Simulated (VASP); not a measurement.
Input of a VASP 6.6.1 run:

File INCAR:

```
SYSTEM = Si4Cl
ALGO = Normal
EDIFF = 1E-7
EDIFFG = -0.01
ENCUT = 500
GGA = PE
GGA_COMPAT = .FALSE.
IBRION = 2
ISIF = 3
ISMEAR = 0
LASPH = .TRUE.
LCHARG = .FALSE.
LREAL = .FALSE.
LWAVE = .FALSE.
NELM = 120
NELMIN = 4
NSW = 100
PREC = Accurate
SIGMA = 0.1
```

File KPOINTS:

```
k-points
0
G
  10 10 10
  0 0 0
```

POSCAR

```
Si4Cl
1.0
   -2.9132737557      2.9132737557      2.9132737557
    2.9132737557     -2.9132737557      2.9132737557
    2.9132737557      2.9132737557     -2.9132737557
Si Cl
4 1
Direct
    0.0000000000      0.5000000000      0.0000000000
    0.5000000000      0.5000000000      0.5000000000
    0.0000000000      0.0000000000      0.5000000000
    0.5000000000      0.0000000000      0.0000000000
    0.0000000000      0.0000000000      0.0000000000
```

Potentials or basis: VASP PAW PBE potentials, release 64 (Si, Cl).

Launch:

```bash
$ cat potpaw_PBE.64/Si/POTCAR potpaw_PBE.64/Cl/POTCAR > POTCAR
$ mpirun -np 1 vasp_std > vasp.out
```

**Question.** Predict the band gap on the k mesh.

**Answer.** Zero (an odd number of electrons rules out a gap without spin polarisation).

**Question.** What does it give for the relaxed volume?

**Answer.** 19.82 Å³/atom.

**Question.** What does it give for the space group after relaxing (to 0.1 Å)?

**Answer.** Im-3m (No. 229).

Final structure:
```
Si Cl
1.0
    -2.91526    2.91526    2.91526
     2.91526   -2.91526    2.91526
     2.91526    2.91526   -2.91526
Si Cl
4 1
Direct
  0.00000 0.50000 0.00000
  0.50000 0.50000 0.50000
  0.00000 0.00000 0.50000
  0.50000 0.00000 0.00000
  0.00000 0.00000 0.00000
```

Caveat: an odd number of electrons without spin polarisation forces a metal; a magnetic or distorted state may lie lower.

The PBE cell relaxation behind this (5 atoms in its input) needed 80 s on one MPI rank of Intel Xeon 8481C. The host was shared with other jobs.
